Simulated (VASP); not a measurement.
# NaCl in VASP: notebook, part 2 of 2

VASP 6.6.1. Earlier steps stand in the parts before.

### Step 4. Single point, PBEsol

This run uses another cell than the first one, of 20.48 Å³/atom, 0.912 times its volume.

The input, INCAR:

```
SYSTEM = NaCl
PREC = Accurate
ENCUT = 520
EDIFF = 1E-7
ISMEAR = 0
SIGMA = 0.02
LREAL = .False.
LASPH = .True.
NELM = 60
ALGO = Normal
ISIF = 2
LWAVE = .False.
LCHARG = .True.
GGA = PS
LELF = .True.
LVHAR = .True.
NBANDS = 14
```

The input, KPOINTS:

```
regular mesh
0
Gamma
  6 6 6
  0 0 0
```

The input, POSCAR:

```
NaCl
1.0
    3.4471502788      0.0000000000      0.0000000000
    0.0000000000      3.4471502788      0.0000000000
    0.0000000000      0.0000000000      3.4471502788
Na Cl
1 1
Direct
    0.0000000000      0.0000000000      0.0000000000
    0.5000000000      0.5000000000      0.5000000000
```

Potentials or basis: VASP PAW PBE potentials, release 64 (Na_pv, Cl).

On the command line:

```
cat potpaw_PBE.64/Na_pv/POTCAR potpaw_PBE.64/Cl/POTCAR > POTCAR
mpirun -np 1 vasp_std > vasp.out
```

OUTCAR:

```text
SYSTEM = NaCl
   PREC = Accurate
   ENCUT = 520
   EDIFF = 1E-7
   ISMEAR = 0
   LREAL = .False.
   LASPH = .True.
   NELM = 60
   ISIF = 2
   GGA = PS

 ion  position               nearest neighbor table
   1  0.000  0.000  0.000-
   2  0.500  0.500  0.500-

  LATTYP: Found a simple cubic cell.
 ALAT       =     3.4471502788

  Lattice vectors:

 A1 = (   3.4471502788,   0.0000000000,   0.0000000000)
 A2 = (   0.0000000000,   3.4471502788,   0.0000000000)
 A3 = (   0.0000000000,   0.0000000000,   3.4471502788)

Analysis of symmetry for initial positions (statically):
=====================================================================
 Subroutine PRICEL returns:
 Original cell was already a primitive cell.

 Routine SETGRP: Setting up the symmetry group for a
 simple cubic supercell.

 Subroutine GETGRP returns: Found 48 space group operations
 (whereof 48 operations were pure point group operations)
 out of a pool of 48 trial point group operations.

The static configuration has the point symmetry O_h .

Analysis of symmetry for dynamics (positions and initial velocities):
=====================================================================
 Subroutine PRICEL returns:
 Original cell was already a primitive cell.

 Routine SETGRP: Setting up the symmetry group for a
 simple cubic supercell.

 Subroutine GETGRP returns: Found 48 space group operations
 (whereof 48 operations were pure point group operations)
 out of a pool of 48 trial point group operations.

The dynamic configuration has the point symmetry O_h .

 Subroutine INISYM returns: Found 48 space group operations
 (whereof 48 operations are pure point group operations),
 and found     1 'primitive' translations

----------------------------------------------------------------------------------------

                                     Primitive cell

  volume of cell :      40.9620
[... 111 lines left out ...]
   AEXX    =    0.0000 exact exchange contribution
   IVDW    =     0    specifies the selected vdW correction
   LEPSILON=     F    determine dielectric tensor
   LRPA    =     F    only Hartree local field effects (RPA)
 non-spin polarized calculation
 Gauss-broadening in eV      SIGMA  =   0.02
  energy-cutoff  :      520.00
  volume of cell :       40.96
 maximum number of plane-waves:      1141
 NGX is ok and might be reduce to    28
   NGX = 13   NGY = 13   NGZ = 13

 number of electron      14.0000005 magnetization

 Free energy of the ion-electron system (eV)
  ---------------------------------------------------
  ext. energy  EPLUGINS =         0.00000000
  ---------------------------------------------------
  free energy    TOTEN  =        -6.73005575 eV

  energy without entropy =       -6.73005575  energy(sigma->0) =       -6.73005575

 E-fermi :   0.8765     XC(G=0):  -8.7976

 val. band max:        0.7106257847   @ k =   0.5000   0.5000   0.0000
 cond. band min:       4.7014265038   @ k =   0.0000   0.0000   0.0000
 fundamental gap:      3.9908007191
 Fermi energy:         0.8765133481

 k-point     1 :       0.0000    0.0000    0.0000
  band No.  band energies     occupation
      1     -21.1319      2.00000
      2     -21.1319      2.00000
      3     -21.1319      2.00000
      4     -12.8326      2.00000
      5       0.1696      2.00000
      6       0.1696      2.00000
      7       0.1696      2.00000
      8       4.7014      0.00000
      9       9.0639      0.00000
     10       9.0639      0.00000
     11      16.7366      0.00000
     12      16.7494      0.00000
     13      16.7881      0.00000
     14      16.7903      0.00000
[... 309 lines left out ...]
      1     -21.1643      2.00000
      2     -21.1643      2.00000
      3     -21.1643      2.00000
      4     -11.8010      2.00000
      5      -1.3207      2.00000
      6      -1.3207      2.00000
      7      -1.3207      2.00000
      8       7.6694      0.00000
      9       7.6694      0.00000
     10       7.6694      0.00000
     11      12.7425      0.00000
     12      16.8949      0.00000
     13      16.8949      0.00000
     14      16.8949      0.00000

------------------------ aborting loop because EDIFF is reached ----------------------------------------

  FORCE on cell =-STRESS in cart. coord.  units (eV):
  Direction    XX          YY          ZZ          XY          YZ          ZX
  --------------------------------------------------------------------------------------
  -------------------------------------------------------------------------------------
  Total       -0.0006372     -0.0006372     -0.0006372     -0.0000000      0.0000000      0.0000000
  in kB       -0.0249239     -0.0249239     -0.0249239     -0.0000000      0.0000000      0.0000000
  external PRESSURE =      -0.0249239 kB  Pullay stress =       0.0000000 kB

 VOLUME and BASIS-vectors are now :
 -----------------------------------------------------------------------------
  energy-cutoff  :      520.00
  volume of cell :       40.96
      direct lattice vectors                 reciprocal lattice vectors
     3.447150279  0.000000000  0.000000000     0.290094692  0.000000000  0.000000000
     0.000000000  3.447150279  0.000000000     0.000000000  0.290094692  0.000000000
     0.000000000  0.000000000  3.447150279     0.000000000  0.000000000  0.290094692

 POSITION                                       TOTAL-FORCE (eV/Angst)
 -----------------------------------------------------------------------------------
      0.00000      0.00000      0.00000         0.000000      0.000000      0.000000
      1.72358      1.72358      1.72358         0.000000      0.000000      0.000000
 -----------------------------------------------------------------------------------
    total drift:                               -0.000000      0.000000      0.000000

  FREE ENERGIE OF THE ION-ELECTRON SYSTEM (eV)
  ---------------------------------------------------
  free  energy   TOTEN  =        -6.7300557486 eV

  energy  without entropy=       -6.7300557486  energy(sigma->0) =       -6.73005575
```

stdout:

```text
POSCAR found type information on POSCAR NaCl
 POSCAR found :  2 types and       2 ions
 scaLAPACK will be used
 -----------------------------------------------------------------------------
|                                                                             |
|                                                                             |
|     You enforced a specific xc type in the INCAR file but a different       |
|     I HOPE YOU KNOW WHAT YOU ARE DOING!                                     |
|                                                                             |
 -----------------------------------------------------------------------------

 LDA part: xc-table for (Slater+PW92), standard interpolation
 POSCAR, INCAR and KPOINTS ok, starting setup
 FFT: planning ... GRIDC
 FFT: planning ... GRID_SOFT
 FFT: planning ... GRID
 WAVECAR not read
 entering main loop
```

Wall time 10 s (1 thread of AMD EPYC 7R13, shared host); peak memory 0.15 GiB.

Results:

| Property | Result |
| --- | --- |
| Free energy | -6.7301 eV |
| Pressure | 0.0 GPa |
| Band gap on the k mesh | 3.99 eV, indirect (least direct gap 4.53 eV) |

Levels at points of the mesh, in eV from the valence-band top:
```csv
k point,band 3,band 4,band 5,band 6,band 7,band 8,band 9,band 10,band 11,band 12
"(0.00, 0.00, 0.00)",-21.84,-13.54,-0.54,-0.54,-0.54,3.99,8.35,8.35,16.03,16.04
"(0.50, 0.00, 0.00)",-21.84,-13.13,-3.22,-0.29,-0.29,6.89,8.81,10.36,11.88,11.88
"(0.50, 0.50, 0.00)",-21.83,-12.83,-2.48,-2.48,0.00,5.41,9.83,11.18,11.18,12.60
"(0.50, 0.50, 0.50)",-21.87,-12.51,-2.03,-2.03,-2.03,6.96,6.96,6.96,12.03,16.18
```

Caveat: the PAW data sets were made with another functional, which shifts forces and pressure a little.

### Step 5. Single point, PBEsol

This run uses another cell than the first one, of 20.48 Å³/atom, 0.912 times its volume.

The input, INCAR:

```
PREC = Accurate ; ENCUT = 520
EDIFF = 1E-6 ; ISMEAR = 0
SIGMA = 0.01 ; LREAL = False
LASPH = True ; NELM = 100
ALGO = Normal ; ISIF = 2
LWAVE = False ; LCHARG = False
GGA = PS ; NBANDS = 14
```

The input, KPOINTS:

```
Automatic mesh
0
Gamma
  6 6 6
```

POSCAR is that of step 4.

On the command line:

```
cat potpaw_PBE.64/Na_pv/POTCAR potpaw_PBE.64/Cl/POTCAR > POTCAR
mpirun -np 1 vasp_std > vasp.out
```

It took 9.5 s on 1 thread of AMD EPYC 7R13, shared host; peak memory 0.15 GiB.

It converged, with:

- Free energy: -6.7301 eV
- Pressure: 0.0 GPa
- Band gap on the k mesh: 3.99 eV, indirect (least direct gap 4.53 eV)

Levels at points of the mesh, in eV from the valence-band top:
| k point | band 4 | band 5 | band 6 | band 7 | band 8 | band 9 | band 10 | band 11 |
| --- | --- | --- | --- | --- | --- | --- | --- | --- |
| (0.00, 0.00, 0.00) | -13.54 | -0.54 | -0.54 | -0.54 | 3.99 | 8.35 | 8.35 | 16.03 |
| (0.50, 0.00, 0.00) | -13.13 | -3.22 | -0.29 | -0.29 | 6.89 | 8.81 | 10.36 | 11.88 |
| (0.50, 0.50, 0.00) | -12.83 | -2.48 | -2.48 | 0.00 | 5.41 | 9.83 | 11.18 | 11.18 |
| (0.50, 0.50, 0.50) | -12.51 | -2.03 | -2.03 | -2.03 | 6.96 | 6.96 | 6.96 | 12.03 |

Caveat: the PAW data sets were made with another functional, which shifts forces and pressure a little. A k mesh can miss the band edges.

### Step 6. Relaxation of cell and atoms, PBEsol

This run uses another cell than the first one, of 20.48 Å³/atom, 0.912 times its volume.

The input, INCAR:

```
PREC = Accurate
ENCUT = 600
EDIFF = 1E-6
ISMEAR = 0
SIGMA = 0.01
LREAL = F
LASPH = T
NELM = 80
ALGO = Normal
ISIF = 3
LWAVE = F
LCHARG = F
GGA = PS
IBRION = 2
NSW = 80
EDIFFG = -0.001
```

The input, KPOINTS:

```
regular mesh
0
Gamma
  6 6 6
```

POSCAR is that of step 5.

Potentials or basis: VASP PAW PBE potentials, release 64 (Na_pv, Cl).

On the command line:

```
cat potpaw_PBE.64/Na_pv/POTCAR potpaw_PBE.64/Cl/POTCAR > POTCAR
mpirun -np 1 vasp_std > vasp.out
```

OUTCAR:

```text
PREC = Accurate
   ENCUT = 600
   EDIFF = 1E-6
   ISMEAR = 0
   LREAL = F
   LASPH = T
   NELM = 80
   ISIF = 3
   GGA = PS
   IBRION = 2
   NSW = 80
   EDIFFG = -0.001

 ion  position               nearest neighbor table
   1  0.000  0.000  0.000-
   2  0.500  0.500  0.500-

  LATTYP: Found a simple cubic cell.
 ALAT       =     3.4471502788

  Lattice vectors:

 A1 = (   3.4471502788,   0.0000000000,   0.0000000000)
 A2 = (   0.0000000000,   3.4471502788,   0.0000000000)
 A3 = (   0.0000000000,   0.0000000000,   3.4471502788)

Analysis of symmetry for initial positions (statically):
=====================================================================
 Subroutine PRICEL returns:
 Original cell was already a primitive cell.

 Routine SETGRP: Setting up the symmetry group for a
 simple cubic supercell.

 Subroutine GETGRP returns: Found 48 space group operations
 (whereof 48 operations were pure point group operations)
 out of a pool of 48 trial point group operations.

[... 212 lines left out ...]
 k-point     1 :       0.0000    0.0000    0.0000
  band No.  band energies     occupation
      1     -21.1362      2.00000
      2     -21.1362      2.00000
      3     -21.1362      2.00000
      4     -12.8345      2.00000
      5       0.1661      2.00000
      6       0.1661      2.00000
      7       0.1661      2.00000
      8       4.6961      0.00000
      9       9.0607      0.00000
     10       9.0607      0.00000
     11      16.7286      0.00000
[... 253 lines left out ...]
 k-point    20 :       0.5000    0.5000    0.5000
  band No.  band energies     occupation
      1     -21.1685      2.00000
      2     -21.1685      2.00000
      3     -21.1685      2.00000
      4     -11.8041      2.00000
      5      -1.3229      2.00000
      6      -1.3229      2.00000
      7      -1.3229      2.00000
      8       7.6658      0.00000
      9       7.6658      0.00000
     10       7.6658      0.00000
     11      12.7350      0.00000

------------------------ aborting loop because EDIFF is reached ----------------------------------------

  FORCE on cell =-STRESS in cart. coord.  units (eV):
  Direction    XX          YY          ZZ          XY          YZ          ZX
  --------------------------------------------------------------------------------------
  -------------------------------------------------------------------------------------
  Total       -0.0006177     -0.0006177     -0.0006177      0.0000000     -0.0000000      0.0000000
  in kB       -0.0241488     -0.0241488     -0.0241488      0.0000000     -0.0000000      0.0000000
  external PRESSURE =      -0.0241488 kB  Pullay stress =       0.0000000 kB

 VOLUME and BASIS-vectors are now :
 -----------------------------------------------------------------------------
  energy-cutoff  :      600.00
  volume of cell :       40.98
      direct lattice vectors                 reciprocal lattice vectors
     3.447721692 -0.000000000  0.000000000     0.290046613  0.000000000  0.000000000
    -0.000000000  3.447721692 -0.000000000     0.000000000  0.290046613  0.000000000
     0.000000000 -0.000000000  3.447721692    -0.000000000  0.000000000  0.290046613

 POSITION                                       TOTAL-FORCE (eV/Angst)
 -----------------------------------------------------------------------------------
      0.00000      0.00000      0.00000         0.000000      0.000000      0.000000
      1.72386      1.72386      1.72386        -0.000000     -0.000000     -0.000000
 -----------------------------------------------------------------------------------
    total drift:                               -0.000000      0.000000      0.000000

  FREE ENERGIE OF THE ION-ELECTRON SYSTEM (eV)
  ---------------------------------------------------
  free  energy   TOTEN  =        -6.7302224682 eV

  energy  without entropy=       -6.7302224682  energy(sigma->0) =       -6.73022247

 reached required accuracy - stopping structural energy minimisation
```

CONTCAR:

```text
NaCl
   1.00000000000000
     3.4477216915905906   -0.0000000000000000    0.0000000000000000
    -0.0000000000000000    3.4477216915905906   -0.0000000000000000
     0.0000000000000000   -0.0000000000000000    3.4477216915905906
  Na              Cl
     1     1
Direct
     0.0000000000000000    0.0000000000000000    0.0000000000000000
     0.5000000000000000    0.5000000000000000    0.5000000000000000

  0.00000000E+00  0.00000000E+00  0.00000000E+00
  0.00000000E+00  0.00000000E+00  0.00000000E+00
```

It took 11 s on 1 thread of AMD EPYC 7R13, shared host; peak memory 0.15 GiB.

What came out:

```yaml
Free_energy: -6.7302 eV
Relaxed_volume: 20.49 Å³/atom
Relaxed_cell: a = 3.448 Å, b = 3.448 Å, c = 3.448 Å, α = 90.00°, β = 90.00°, γ = 90.00°
Space_group_after_relaxing_to_0.05_Å: Pm-3m (No. 221)
Energy_gained_by_relaxing: 0.0 meV/atom
Ionic_steps: 2
Pressure_after_relaxing: 0.0 GPa
Band_gap_on_the_k_mesh: 3.99 eV, indirect (least direct gap 4.53 eV)
```

Final structure:
```yaml
crystal:
  lattice:
    - [3.44772, 0.00000, 0.00000]
    - [0.00000, 3.44772, 0.00000]
    - [0.00000, 0.00000, 3.44772]
  atoms:
    - { symbol: Na, position: [0.00000, 0.00000, 0.00000] }
    - { symbol: Cl, position: [0.50000, 0.50000, 0.50000] }
```

Caveat: the PAW data sets were made with another functional, which shifts forces and pressure a little.

### Step 7. Relaxation of cell and atoms, PBEsol

This run uses another cell than the first one, of 21.48 Å³/atom, 0.956 times its volume.

The input, INCAR:

```
  ALGO = Normal
  EDIFF = 1E-6
  EDIFFG = -0.005
  ENCUT = 600
  GGA = PS
  IBRION = 2
  ISIF = 3
  ISMEAR = 0
  LASPH = True
  LCHARG = False
  LREAL = False
  LWAVE = False
  NELM = 60
  NSW = 100
  PREC = Accurate
  SIGMA = 0.02
```

The input, KPOINTS:

```
k-points
0
Gamma
  6 6 6
```

The input, POSCAR:

```
NaCl
1.0
    3.5021900000      0.0000000000      0.0000000000
    0.0000000000      3.5021900000      0.0000000000
    0.0000000000      0.0000000000      3.5021900000
Na Cl
1 1
Direct
    0.0000000000      0.0000000000      0.0000000000
    0.5000000000      0.5000000000      0.5000000000
```

On the command line:

```
cat potpaw_PBE.64/Na_pv/POTCAR potpaw_PBE.64/Cl/POTCAR > POTCAR
mpirun -np 1 vasp_std > vasp.out
```

Wall time 19 s (1 thread of AMD EPYC 7R13, shared host); peak memory 0.15 GiB.

It converged, with:

| Item | Value |
| --- | --- |
| Free energy | -6.7305 eV |
| Relaxed volume | 20.50 Å³/atom |
| Relaxed cell | a = 3.448 Å, b = 3.448 Å, c = 3.448 Å, α = 90.00°, β = 90.00°, γ = 90.00° |
| Space group after relaxing (to 0.05 Å) | Pm-3m (No. 221) |
| Energy gained by relaxing | 3.9 meV/atom |
| Ionic steps | 4 |
| Pressure after relaxing | 0.0 GPa |
| Band gap on the k mesh | 3.99 eV, indirect (least direct gap 4.53 eV) |

Step by step:
| step | energy change (eV) | largest force (eV/Å) | pressure (GPa) | volume (Å³) |
| --- | --- | --- | --- | --- |
| 1 | 0.0000 | 0.0000 | -1.20 | 42.96 |
| 2 | -0.0057 | 0.0000 | -0.63 | 41.96 |
| 3 | -0.0077 | 0.0000 | -0.10 | 41.15 |
| 4 | -0.0077 | 0.0000 | 0.01 | 41.00 |

Final structure:
```yaml
crystal:
  lattice:
    - [3.44815, 0.00000, 0.00000]
    - [0.00000, 3.44815, 0.00000]
    - [0.00000, 0.00000, 3.44815]
  atoms:
    - { symbol: Na, position: [0.00000, 0.00000, 0.00000] }
    - { symbol: Cl, position: [0.50000, 0.50000, 0.50000] }
```

Levels at points of the mesh, in eV from the valence-band top:
```csv
k point,band 4,band 5,band 6,band 7,band 8,band 9,band 10,band 11
"(0.00, 0.00, 0.00)",-13.54,-0.54,-0.54,-0.54,3.99,8.35,8.35,16.02
"(0.50, 0.00, 0.00)",-13.12,-3.22,-0.28,-0.28,6.88,8.80,10.36,11.88
"(0.50, 0.50, 0.00)",-12.82,-2.48,-2.48,0.00,5.41,9.83,11.17,11.17
"(0.50, 0.50, 0.50)",-12.51,-2.03,-2.03,-2.03,6.96,6.96,6.96,12.03
```

Caveat: the PAW data sets were made with another functional, which shifts forces and pressure a little. A k mesh can miss the band edges.

### Step 8. Summary

```csv
task,cell,cutoff (eV),smearing,gap on the mesh (eV),pressure (GPa),relaxed volume (Å³/atom)
single point,"a = 3.555 Å, 2 atoms",520,gaussian 0.02 eV,3.70,-2.1,-
single point,"a = 3.482 Å, angles 88.8, 91.2, 91.2°, 2 atoms",520,gaussian 0.02 eV,3.90,-0.8,-
single point,"a = 3.447 Å, 2 atoms",520,gaussian 0.02 eV,3.99,0.0,-
single point,"a = 3.447 Å, 2 atoms",520,gaussian 0.01 eV,3.99,0.0,-
relaxation of cell and atoms,"relaxed from a = 3.447 Å, 2 atoms",600,gaussian 0.01 eV,3.99,0.0,20.49
relaxation of cell and atoms,"relaxed from a = 3.502 Å, 2 atoms",600,gaussian 0.02 eV,3.99,0.0,20.50
```

Alike in all rows: level PBEsol; potentials or basis VASP PAW PBE potentials, release 64 (Na_pv, Cl); no spin polarisation; k mesh 6 × 6 × 6.

Caveats: the PAW data sets were made with another functional, which shifts forces and pressure a little.

Total energies depend on the potentials used, so only differences within one code and one set of settings carry meaning.
